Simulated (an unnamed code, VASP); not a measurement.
Given: the input of a run of VASP 6.6.1 on SnTe.

Contents of POSCAR:

```
SnTe
1.0
    0.0000000000      3.1508500000      3.1508500000
    3.1508500000      0.0000000000      3.1508500000
    3.1508500000      3.1508500000      0.0000000000
Te Sn
1 1
Direct
    0.5000000000      0.5000000000      0.5000000000
    0.0000000000      0.0000000000      0.0000000000
```

INCAR.step1

```
SYSTEM = SnTe
PREC = Accurate
ENCUT = 400
EDIFF = 1E-5
ISMEAR = -1
SIGMA = 0.05
LREAL = .False.
LASPH = .True.
NELM = 200
ALGO = Normal
ISIF = 2
LWAVE = .True.
LNONCOLLINEAR = .True.
MAGMOM = 0 0 0 0 0 0
LORBIT = 11
LSORBIT = .True.
GGA_COMPAT = .False.
LORBMOM = .True.
NBANDS = 32
GGA = PE
```

INCAR.step2

```
SYSTEM = SnTe
PREC = Accurate
ENCUT = 400
EDIFF = 1E-6
ISMEAR = -1
SIGMA = 0.05
LREAL = .False.
LASPH = .True.
NELM = 200
ALGO = Normal
ISIF = 2
LWAVE = .False.
LCHARG = .True.
LNONCOLLINEAR = .True.
MAGMOM = 0 0 0 0 0 0
LORBIT = 11
LSORBIT = .True.
GGA_COMPAT = .False.
LORBMOM = .True.
GGA = PE
LHFCALC = .True.
HFSCREEN = 0.2079
PRECFOCK = Normal
LVHAR = .True.
NBANDS = 32
ISTART = 1
```

The input KPOINTS:

```
regular mesh
0
Gamma
  3 3 3
  0 0 0
```

Potentials or basis: VASP PAW PBE potentials, release 64 (Te, Sn_d).

Command:

```sh
$ cat potpaw_PBE.64/Te/POTCAR potpaw_PBE.64/Sn_d/POTCAR > POTCAR
$ cp INCAR.step1 INCAR
$ mpirun -np 1 vasp_ncl > vasp.out
$ cp INCAR.step2 INCAR
$ mpirun -np 1 vasp_ncl > vasp.out
```

Translate it to the unnamed code. Potentials there: unnamed-code PAW.

As run (the cutoff follows the program's own potentials):

input.yaml

```yaml
crystal:
  lattice:
    - [0.0, 3.15085, 3.15085]
    - [3.15085, 0.0, 3.15085]
    - [3.15085, 3.15085, 0.0]
  atoms:
    - { symbol: Te, position: [0.5, 0.5, 0.5] }
    - { symbol: Sn, position: [0.0, 0.0, 0.0] }
hamiltonian:
  xc: hse06
  pseudopotentials: { kind: paw_fr }
magnetization:
  noncollinear: true
  spin_orbit: true
kpoints:
  mp_grid: { grid: [3, 3, 3] }
scf:
  occupations: { method: fermi_dirac, width: 0.05 }
output:
  forces: true
  stress: true
  eigenvalues: true
```

Potentials or basis: unnamed-code PAW.

Command:

```bash
$ dft run input.yaml --threads 2 --pin off --max-ram 5632MiB --backend cpu --events-out ev --progress --plain --runs-dir out
```

Both were run:

|  | VASP | unnamed code | unnamed code less VASP |
| --- | --- | --- | --- |
| pressure (GPa) | 0.8 | 1.2 | +0.40 |

VASP's potentials hold 20 valence electrons a cell and the unnamed code's 30, so a difference there can come from the potentials and not from the codes.

The k mesh is coarse, so the values compare programs but aren't converged.

How long it took:

- unnamed code: 34 s of wall time on 2 threads of an Intel Xeon Platinum 8488C (Sapphire Rapids), started by `dft run input.yaml --threads 2 --pin off --max-ram 5632MiB --backend cpu --events-out ev --progress --plain --runs-dir out`.

Each time is that of a single run on a host shared with other jobs, which can slow it. A run may also have computed things that aren't shown. The unnamed code was a development build.
